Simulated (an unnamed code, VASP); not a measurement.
# Sn: VASP beside the unnamed code

File INCAR:

```
PREC = Accurate ; ENCUT = 520
EDIFF = 1E-6 ; ISMEAR = -1
SIGMA = 0.05 ; LREAL = False
LASPH = True ; NELM = 60
ALGO = Normal ; ISIF = 2
LWAVE = False ; LCHARG = False
GGA = PE ; NBANDS = 21
```

The input KPOINTS:

```
Automatic mesh
0
Gamma
  9 9 9
```

Contents of POSCAR:

```
Sn
1.0
   -2.9204073745      2.9204073745      1.5885680951
    2.9204073745     -2.9204073745      1.5885680951
    2.9204073745      2.9204073745     -1.5885680951
Sn
2
Direct
    0.0000000000      0.0000000000      0.0000000000
    0.7500000000      0.2500000000      0.5000000000
```

The input input.yaml:

```yaml
crystal:
  lattice:
    - [-2.9204073745, 2.9204073745, 1.5885680951]
    - [2.9204073745, -2.9204073745, 1.5885680951]
    - [2.9204073745, 2.9204073745, -1.5885680951]
  atoms:
    - { symbol: Sn, position: [0.0, 0.0, 0.0] }
    - { symbol: Sn, position: [0.75, 0.25, 0.5] }
hamiltonian:
  xc: pbe
  pseudopotentials: { kind: paw }
kpoints:
  mp_grid: { grid: [9, 9, 9] }
scf:
  occupations: { method: fermi_dirac, width: 0.05 }
output:
  forces: true
  stress: true
  eigenvalues: true
```

Alike in both runs: task single point; functional PBE; k mesh 9 × 9 × 9; occupations fermi-dirac, width 0.05 eV; no spin polarisation.

|  | VASP | unnamed code |
| --- | --- | --- |
| version | VASP 6.6.1 | unnamed code |
| potentials or method | VASP PAW PBE potentials, release 64 (Sn_d) | unnamed-code PAW |
| plane-wave cutoff (eV) | 520 | 420 |
| valence electrons in the cell | 28 | 28 |

```csv
,VASP,unnamed code,unnamed code less VASP
gap on the k mesh at the Fermi level (eV),none,none,-
pressure (GPa),2.5,2.5,+0.05
"traceless stress, the component that is largest in VASP (GPa)",-0.34,-0.35,-0.010
```

A gap of «none» marks a metal or a gap that the smearing closes. With one functional, cell and mesh, what is left measures potentials, basis and numerics.

Time and hardware:

- unnamed code: 2 s of wall time on 2 threads of an Arm Neoverse V2, started by `dft run input.yaml --threads 2 --pin off --max-ram 5632MiB --backend cpu --events-out ev --progress --plain --runs-dir out`.

Each time is that of a single run on a shared host, so it is rough. A run may also have computed things that aren't shown. The unnamed code was a development build. These times show the scale of the cost.
